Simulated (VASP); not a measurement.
# Ga2B (I4_1/amd) in VASP: relaxation of cell and atoms with PBE

Aim: the relaxation of cell and atoms of Ga2B with PBE.

Program: VASP 6.6.1. These are calculated values, not measurements. Logs are shortened: lines on timing, memory, paths and dates and some standing lists are left out, and cuts for length are marked.

## 1. The cell of the first run

Symmetry: I4_1/amd, No. 141, tetragonal system. The conventional cell has a = 7.199 Å, b = 7.199 Å, c = 3.420 Å, α = 90.00°, β = 90.00°, γ = 90.00°. Within 2.9 Å of Ga (site symmetry 2/m) lie 4 B at 2.21 to 2.79 Å and 4 Ga at 2.68 Å. B (site symmetry -4m2) has 8 Ga at 2.21 to 2.79 Å within 2.9 Å.

The cell was generated, and may not be a known phase.

## 2. Relaxation of cell and atoms, PBE

INCAR reads:

```
SYSTEM = Ga2B
PREC = Accurate
ENCUT = 600
EDIFF = 1E-6
ISMEAR = 0
SIGMA = 0.1
LREAL = .FALSE.
LASPH = .TRUE.
NELM = 80
ALGO = Fast
ISIF = 3
LWAVE = .FALSE.
LCHARG = .FALSE.
GGA = PE
IBRION = 2
NSW = 100
EDIFFG = -0.01
```

KPOINTS reads:

```
regular mesh
0
G
  12 12 12
  0 0 0
```

POSCAR reads:

```
Ga2B
1.0
   -3.5993753839      3.5993753839      1.7100125848
    3.5993753839     -3.5993753839      1.7100125848
    3.5993753839      3.5993753839     -1.7100125848
Ga B
4 2
Direct
    0.3750000000      0.6250000000      0.7500000000
    0.3750000000      0.1250000000      0.7500000000
    0.3750000000      0.6250000000      0.2500000000
    0.8750000000      0.6250000000      0.2500000000
    0.0000000000      0.0000000000      0.0000000000
    0.7500000000      0.2500000000      0.5000000000
```

Potentials or basis: VASP PAW PBE potentials, release 64 (Ga_d, B).

Started as:

```sh
cat potpaw_PBE.64/Ga_d/POTCAR potpaw_PBE.64/B/POTCAR > POTCAR
mpirun -np 1 vasp_std > vasp.out
```

OUTCAR:

```text
SYSTEM = Ga2B
   PREC = Accurate
   ENCUT = 600
   EDIFF = 1E-6
   ISMEAR = 0
   LREAL = .FALSE.
   LASPH = .TRUE.
   NELM = 80
   ISIF = 3
   GGA = PE
   IBRION = 2
   NSW = 100
   EDIFFG = -0.01

 ion  position               nearest neighbor table
   1  0.375  0.625  0.750-   5 2.21   6 2.21   3 2.68   3 2.68   2 2.68   2 2.68
   2  0.375  0.125  0.750-   5 2.21   6 2.21   1 2.68   4 2.68   1 2.68   4 2.68
   3  0.375  0.625  0.250-   6 2.21   5 2.21   4 2.68   1 2.68   1 2.68   4 2.68
   4  0.875  0.625  0.250-   5 2.21   6 2.21   2 2.68   3 2.68   3 2.68   2 2.68
   5  0.000  0.000  0.000-   3 2.21   2 2.21   4 2.21   1 2.21
   6  0.750  0.250  0.500-   1 2.21   2 2.21   4 2.21   3 2.21

  LATTYP: Found a body centered tetragonal cell.
 ALAT       =     7.1987507678
 C/A-ratio  =     0.4750859253

  Lattice vectors:

 A1 = (  -3.5993753839,   3.5993753839,   1.7100125848)
 A2 = (   3.5993753839,  -3.5993753839,   1.7100125848)
 A3 = (   3.5993753839,   3.5993753839,  -1.7100125848)

Analysis of symmetry for initial positions (statically):
=====================================================================
 Subroutine PRICEL returns:
 Original cell was already a primitive cell.

 Routine SETGRP: Setting up the symmetry group for a
 body centered tetragonal supercell.

 Subroutine GETGRP returns: Found 16 space group operations
 (whereof  8 operations were pure point group operations)
 out of a pool of 16 trial point group operations.

The static configuration has the point symmetry D_2d.
 The point group associated with its full space group is D_4h.

Analysis of symmetry for dynamics (positions and initial velocities):
=====================================================================
 Subroutine PRICEL returns:
 Original cell was already a primitive cell.

 Routine SETGRP: Setting up the symmetry group for a
 body centered tetragonal supercell.

 Subroutine GETGRP returns: Found 16 space group operations
 (whereof  8 operations were pure point group operations)
 out of a pool of 16 trial point group operations.

The dynamic configuration has the point symmetry D_2d.
 The point group associated with its full space group is D_4h.

 Subroutine INISYM returns: Found 16 space group operations
 (whereof  8 operations are pure point group operations),
 and found     1 'primitive' translations

----------------------------------------------------------------------------------------

                                     Primitive cell

  volume of cell :      88.6163

  direct lattice vectors                    reciprocal lattice vectors
    -3.599375384  3.599375384  1.710012585     0.000000000  0.138912991  0.292395509
     3.599375384 -3.599375384  1.710012585     0.138912991  0.000000000  0.292395509
     3.599375384  3.599375384 -1.710012585     0.138912991  0.138912991  0.000000000

  length of vectors
     5.369836995  5.369836995  5.369836995     0.323715852  0.323715852  0.196452636

  position of ions in fractional coordinates (direct lattice)
     0.375000000  0.625000000  0.750000000
     0.375000000  0.125000000  0.750000000
     0.375000000  0.625000000  0.250000000
     0.875000000  0.625000000  0.250000000
     0.000000000  0.000000000  0.000000000
     0.750000000  0.250000000  0.500000000

  ion indices of the primitive-cell ions
   primitive index   ion index
                 1           1
                 2           2
                 3           3
                 4           4
                 5           5
                 6           6

----------------------------------------------------------------------------------------

 KPOINTS: regular mesh

Automatic generation of k-mesh.
 Grid dimensions read from file:
 generate k-points for:   12   12   12

 Generating k-lattice:

  Cartesian coordinates                     Fractional coordinates (reciprocal lattice)
     0.000000000  0.011576083  0.024366292     0.083333333  0.000000000 -0.000000000
     0.011576083  0.000000000  0.024366292     0.000000000  0.083333333 -0.000000000
     0.011576083  0.011576083  0.000000000     0.000000000  0.000000000  0.083333333

  Length of vectors
     0.026976321  0.026976321  0.016371053

  Shift w.r.t. Gamma in fractional coordinates (k-lattice)
     0.000000000  0.000000000  0.000000000

 Subroutine IBZKPT returns following result:
 ===========================================

 Found    163 irreducible k-points:

 Following reciprocal coordinates:
            Coordinates               Weight
  0.000000  0.000000  0.000000      1.000000
  0.083333  0.000000 -0.000000      8.000000
  0.166667  0.000000  0.000000      8.000000
  0.250000  0.000000  0.000000      8.000000
  0.333333  0.000000 -0.000000      8.000000
  0.416667  0.000000 -0.000000      8.000000
[... 16 lines left out ...]
  0.500000  0.166667  0.000000     16.000000
 -0.416667  0.166667  0.000000     16.000000
 [... further k-points ...]
   k-points           NKPTS =    163   k-points in BZ     NKDIM =    163   number of bands    NBANDS=     34
   number of dos      NEDOS =    301   number of ions     NIONS =      6
   total plane-waves  NPLWV = 110592
   dimension x,y,z NGX =    48 NGY =   48 NGZ =   48
   dimension x,y,z NGXF=    96 NGYF=   96 NGZF=   96
   ions per type =               4   2
   NGX,Y,Z   is equivalent  to a cutoff of  14.86, 14.86, 14.86 a.u.
   NGXF,Y,Z  is equivalent  to a cutoff of  29.72, 29.72, 29.72 a.u.
 SYSTEM =  Ga2B
   PREC   = accura    normal or accurate (medium, high low for compatibility)
   ISTART =      0    job   : 0-new  1-cont  2-samecut
   ICHARG =      2    charge: 1-file 2-atom 10-const
   ISPIN  =      1    spin polarized calculation?
   LNONCOLLINEAR =      F non collinear calculations
   LSORBIT =      F    spin-orbit coupling
   LASPH  =      T    aspherical Exc in radial PAW
   ENCUT  =  600.0 eV  44.10 Ry    6.64 a.u.  10.72 10.72 10.72*2*pi/ulx,y,z
   NELM   =     80;   NELMIN=  2; NELMDL= -5     # of ELM steps
   EDIFF  = 0.1E-05   stopping-criterion for ELM
   LREAL  =      F    real-space projection
   EDIFFG = -.1E-01   stopping-criterion for IOM
   NSW    =    100    number of steps for IOM
   IBRION =      2    ionic relax: 0-MD 1-quasi-New 2-CG
   NFREE  =      1    steps in history (QN), initial steepest desc. (CG)
   ISIF   =      3    stress and relaxation
   ISYM   =      2    0-nonsym 1-usesym 2-fastsym
   POTIM  = 0.5000    time-step for ionic-motion
   TEBEG  =    0.0;   TEEND  =   0.0 temperature during run
   PSTRESS=    0.0 pullay stress
   NELECT =      58.0000    total number of electrons
   NUPDOWN=      -1.0000    fix difference up-down
   EMIN   =  10.00;   EMAX   =-10.00  energy-range for DOS
   EFERMI =   0.00;   METHOD = LEGACY
   ISMEAR =     0;   SIGMA  =   0.10  broadening in eV -4-tet -1-fermi 0-gaus
   EFERMI_NEDOS =   21; number of points for ismear=-14 and -15
   IALGO  =     68    algorithm
   IMIX   =      4    mixing-type and parameters
     AMIX     =   0.40;   BMIX     =  1.00
     AMIX_MAG =   1.60;   BMIX_MAG =  1.00
  volume/ion in A,a.u.               =      14.77        99.67
  Fermi-wavevector in a.u.,A,eV,Ry     =   1.421389  2.686036 27.488488  2.020347
  Thomas-Fermi vector in A             =   2.542204
   LORBIT       =      0    0 simple, 1 ext, 2 COOP (PROOUT), +10 PAW based schemes
   GGA     = PE    functional components
   LHFCALC =     F    Hartree Fock is set to
   AEXX    =    0.0000 exact exchange contribution
   IVDW    =     0    specifies the selected vdW correction
   LEPSILON=     F    determine dielectric tensor
   LRPA    =     F    only Hartree local field effects (RPA)
 conjugate gradient relaxation of ions
 non-spin polarized calculation
 RMM-DIIS sequential band-by-band and
 Gauss-broadening in eV      SIGMA  =   0.10
  energy-cutoff  :      600.00
  volume of cell :       88.62
 maximum number of plane-waves:      2980
 NGX is ok and might be reduce to    48

 number of electron      58.0000010 magnetization

 Free energy of the ion-electron system (eV)
  ---------------------------------------------------
  ext. energy  EPLUGINS =         0.00000000
  ---------------------------------------------------
  free energy    TOTEN  =       -21.70649944 eV

  energy without entropy =      -21.69390116  energy(sigma->0) =      -21.70020030

 E-fermi :   5.5564     XC(G=0): -11.2005

 val. band max:        5.5563889421   @ k =   0.2500   0.1667   0.1667
 cond. band min:       5.5641511080   @ k =  -0.4167   0.4167   0.0000
 fundamental gap:      0.0077621659
 Fermi energy:         5.5564026434

 k-point     1 :       0.0000    0.0000    0.0000
  band No.  band energies     occupation
      1      -9.5988      2.00000
      2      -9.5164      2.00000
      3      -9.4548      2.00000
      4      -9.4548      2.00000
      5      -9.4005      2.00000
      6      -9.3672      2.00000
[... 26 lines left out ...]
     33       8.6704      0.00000
     34       8.6803      0.00000

 k-point     2 :       0.0833    0.0000   -0.0000
  band No.  band energies     occupation
      1      -9.5944      2.00000
      2      -9.5098      2.00000
      3      -9.4522      2.00000
      4      -9.4518      2.00000
      5      -9.3994      2.00000
      6      -9.3624      2.00000
[... 26 lines left out ...]
     33       7.8069      0.00000
     34       9.3217      0.00000

 k-point     3 :       0.1667    0.0000    0.0000
  band No.  band energies     occupation
      1      -9.5832      2.00000
      2      -9.4918      2.00000
      3      -9.4460      2.00000
      4      -9.4414      2.00000
      5      -9.3979      2.00000
      6      -9.3477      2.00000
[... 26 lines left out ...]
     33       7.7803      0.00000
     34      10.6578      0.00000
[... 704 lines left out ...]
 k-point    23 :       0.5000    0.1667    0.0000
  band No.  band energies     occupation
      1      -9.5414      2.00000
      2      -9.4417      2.00000
      3      -9.4117      2.00000
      4      -9.3902      2.00000
      5      -9.3480      2.00000
      6      -9.3324      2.00000
[... 26 lines left out ...]
     33       9.0018      0.00000
     34       9.6087      0.00000

 k-point    24 :      -0.4167    0.1667    0.0000
  band No.  band energies     occupation
      1      -9.5461      2.00000
      2      -9.4453      2.00000
      3      -9.4305      2.00000
      4      -9.3805      2.00000
      5      -9.3727      2.00000
      6      -9.3250      2.00000
[... 26 lines left out ...]
     33       9.1427      0.00000
     34      10.3216      0.00000

 [... further k-points ...]

------------------------ aborting loop because EDIFF is reached ----------------------------------------

  FORCE on cell =-STRESS in cart. coord.  units (eV):
  Direction    XX          YY          ZZ          XY          YZ          ZX
  --------------------------------------------------------------------------------------
  -------------------------------------------------------------------------------------
  Total        0.0171046      0.0171046      0.0338859      0.0000000      0.0000000      0.0000000
  in kB        0.3092497      0.3092497      0.6126543      0.0000000      0.0000000      0.0000000
  external PRESSURE =       0.4103846 kB  Pullay stress =       0.0000000 kB

 VOLUME and BASIS-vectors are now :
 -----------------------------------------------------------------------------
  energy-cutoff  :      600.00
  volume of cell :       88.62
      direct lattice vectors                 reciprocal lattice vectors
    -3.599375384  3.599375384  1.710012585     0.000000000  0.138912991  0.292395509
     3.599375384 -3.599375384  1.710012585     0.138912991  0.000000000  0.292395509
     3.599375384  3.599375384 -1.710012585     0.138912991  0.138912991  0.000000000

 POSITION                                       TOTAL-FORCE (eV/Angst)
 -----------------------------------------------------------------------------------
      3.59938      1.79969      0.42750        -0.000000      0.000000      0.000000
      1.79969      3.59938     -0.42750        -0.000000      0.000000      0.000000
      1.79969      0.00000      1.28251        -0.000000      0.000000      0.000000
      0.00000      1.79969      2.13752        -0.000000      0.000000      0.000000
      0.00000      0.00000      0.00000        -0.000000     -0.000000      0.000000
      0.00000      3.59938      0.85501         0.000000      0.000000     -0.000000
 -----------------------------------------------------------------------------------
    total drift:                                0.000000     -0.000000     -0.000000

  FREE ENERGIE OF THE ION-ELECTRON SYSTEM (eV)
  ---------------------------------------------------
  free  energy   TOTEN  =       -21.7064994351 eV

  energy  without entropy=      -21.6939011576  energy(sigma->0) =      -21.70020030

 reached required accuracy - stopping structural energy minimisation
```

Wall time 27 min (1 thread of Oxide Virtual Turin-like, shared host); peak memory 0.61 GiB.

Results:

* Free energy: -21.7065 eV
* Pressure after relaxing: 0.0 GPa
* Band gap on the k mesh: zero (bands 29 and 30 overlap by 4.08 eV)

Final structure:
```cif
data_structure
_symmetry_space_group_name_H-M 'P 1'
_symmetry_Int_Tables_number 1
_cell_length_a 5.3698
_cell_length_b 5.3698
_cell_length_c 5.3698
_cell_angle_alpha 95.820
_cell_angle_beta 95.820
_cell_angle_gamma 142.862
_cell_volume 88.62
loop_
_atom_site_label
_atom_site_type_symbol
_atom_site_fract_x
_atom_site_fract_y
_atom_site_fract_z
_atom_site_occupancy
Ga1 Ga 0.37500 0.62500 0.75000 1
Ga2 Ga 0.37500 0.12500 0.75000 1
Ga3 Ga 0.37500 0.62500 0.25000 1
Ga4 Ga 0.87500 0.62500 0.25000 1
B1 B 0.00000 0.00000 0.00000 1
B2 B 0.75000 0.25000 0.50000 1
```
